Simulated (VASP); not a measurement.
Al:

```
Al
1.0
     2.46168   -1.41483    0.00000
     2.46168    1.41483    0.00000
    -1.98706    0.00000    9.57654
Al
4
Cartesian
  0.8344 0.0000 1.1792
  2.1019 0.0000 8.3974
  0.5498 0.0000 6.0080
  2.3865 0.0000 3.5685
```

```yaml
Program: VASP 6.6.1
Task: relaxation of cell and atoms
Functional: PBE
Potentials_or_basis: VASP PAW PBE potentials, release 64 (Al)
Cutoff: 600 eV
k_mesh: 18 × 18 × 6
Occupations: gaussian, width 0.1 eV
Spin: no spin polarisation
```

At the start: pressure -0.3 GPa; volume 16.68 Å³/atom.

Problem. Where does the relaxation end?

Solution. Over 21 steps the energy falls by 4.4 meV/atom and the volume is 16.57 Å³/atom (-0.6 %); space group C2/m (No. 12, to 0.1 Å) before, R-3m (No. 166, to 0.1 Å).

The path:
```tsv
step	energy change (eV)	largest force (eV/Å)	pressure (GPa)	volume (Å³)
1	0.0000	0.0342	-0.32	66.71
2	-0.0035	0.0332	0.01	66.39
3	-0.0081	0.0512	1.06	65.47
4	-0.0099	0.0518	0.93	65.57
5	-0.0115	0.0523	0.69	65.77
6	-0.0126	0.0461	0.39	66.01
7	-0.0134	0.0370	-0.10	66.42
8	-0.0136	0.0348	-0.08	66.41
9	-0.0140	0.0329	-0.02	66.35
10	-0.0144	0.0389	0.11	66.23
11	-0.0146	0.0385	0.09	66.25
12	-0.0152	0.0374	0.04	66.29
13	-0.0160	0.0375	-0.07	66.38
14	-0.0160	0.0404	-0.28	66.56
15	-0.0163	0.0387	-0.17	66.47
16	-0.0169	0.0265	-0.04	66.35
17	-0.0172	0.0141	0.17	66.17
18	-0.0175	0.0155	0.02	66.30
19	-0.0176	0.0173	-0.05	66.36
20	-0.0177	0.0108	-0.01	66.32
21	-0.0177	0.0061	0.03	66.28
```

Final structure:
```cif
data_structure
_symmetry_space_group_name_H-M 'P 1'
_symmetry_Int_Tables_number 1
_cell_length_a 2.8660
_cell_length_b 2.8660
_cell_length_c 9.4739
_cell_angle_alpha 98.629
_cell_angle_beta 98.629
_cell_angle_gamma 59.865
_cell_volume 66.28
loop_
_atom_site_label
_atom_site_type_symbol
_atom_site_fract_x
_atom_site_fract_y
_atom_site_fract_z
_atom_site_occupancy
Al1 Al 0.20763 0.20763 0.12380 1
Al2 Al 0.79237 0.79237 0.87620 1
Al3 Al 0.37520 0.37520 0.62630 1
Al4 Al 0.62480 0.62480 0.37370 1
```

Run time: the PBE cell relaxation behind this (4 atoms in its input) took 17 min (wall time) on one MPI rank of Intel Xeon 6975P-C (Granite Rapids). The command was `mpirun -np 1 vasp_std > vasp.out`. The host was shared with other jobs, which can slow a run.
